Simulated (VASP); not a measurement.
Runs of VASP 6.6.1 on Hf. The structure is that of space group Fm-3m (No. 225), or close to it. The cells are those of the table. 

```tsv
cell	gap on the mesh (eV)	pressure (GPa)
a = 3.171, b = 3.171, c = 3.202 Å, angles 59.7, 59.7, 60.7°, 1 atom	none	-5.8
a = 3.124, b = 3.124, c = 3.108 Å, angles 60.2, 60.2, 59.7°, 1 atom	none	0.0
a = 3.171 Å, angles 58.7°, 1 atom	none	-2.0
a = 3.108, b = 3.108, c = 3.077 Å, angles 60.3, 60.3, 59.3°, 1 atom	none	(a)
a = 3.155, b = 3.155, c = 3.171 Å, angles 59.8, 59.8, 60.3°, 1 atom	none	-4.0
a = 3.108, b = 3.108, c = 3.140 Å, angles 59.7, 59.7, 60.7°, 1 atom	none	0.0
a = 3.171, b = 3.171, c = 3.140 Å, angles 60.3, 60.3, 59.3°, 1 atom	none	-4.0
```

Alike in all rows: task electric field gradients; level PBEsol; potentials or basis VASP PAW PBE potentials, release 64 (Hf_pv); no spin polarisation; k mesh 16 × 16 × 16; cutoff (eV) 400; smearing fermi-dirac 0.03 eV.

Question: Estimate the missing entries.

Answer: (a) 2.3.

Caveats: the PAW data sets were made with another functional, which shifts forces and pressure a little; spin-orbit coupling is left out, which moves the levels of the heavy elements; the cell stands under tension (at least some runs).

A k mesh can miss the band edges, and the runs leave out spin-orbit coupling on Hf.

A gap of «none» marks levels without a gap at the run's occupations.

Cost: 7 timed runs behind this took 31 to 56 s of wall time each (median 45 s), on one MPI rank of Intel Xeon (Emerald Rapids) or Intel Xeon 8481C. Launch command: `mpirun -np 1 vasp_std > vasp.out`. The hosts were shared, so the times are rough.
